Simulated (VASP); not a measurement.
Crystal: ErSi2.

```xyz
3
Lattice="4.0701 0.0000 0.0000 -2.0350 3.5248 0.0000 0.0000 0.0000 3.8615" Properties=species:S:1:pos:R:3 pbc="T T T"
Er    0.0000    0.0000    0.0000
Si    0.0000    2.3499    1.9308
Si    2.0350    1.1749    1.9308
```

Base run:

- Program: VASP 6.6.1
- Functional: PBEsol
- Potentials or basis: VASP PAW PBE potentials, release 64 (Er, Si)
- Cutoff: 520 eV
- k mesh: 8 × 8 × 7
- Occupations: fermi-dirac, width 0.05 eV
- Spin: collinear spin, ferromagnetic start
- Starting moments: [3.0, 0.0, 0.0] μB
- Hubbard terms: Er f U = 2.0 eV

Its results: net moment 2.58 μB per cell; site moments Er +2.64; Si -0.01 μB.

Q: The run is repeated on the same cell with these changes: cutoff from 520 eV to 600 eV; hubbard terms from Er f U = 2.0 eV to Er f U = 4.0 eV. What comes out?

A: Net moment 2.16 μB per cell; site moments Er +2.30; Si -0.03 μB.

Caveats: the magnetic or orbital state may not be the lowest.

Of two timed runs behind this (inputs of 3 atoms), the shorter took 11 min of wall time and the longer 12 min, on one MPI rank of virtual AMD Turin. For example: PBEsol+U single point, 11 min. Launch command: `mpirun -np 1 vasp_std > vasp.out`. The hosts were shared, so the times are rough.
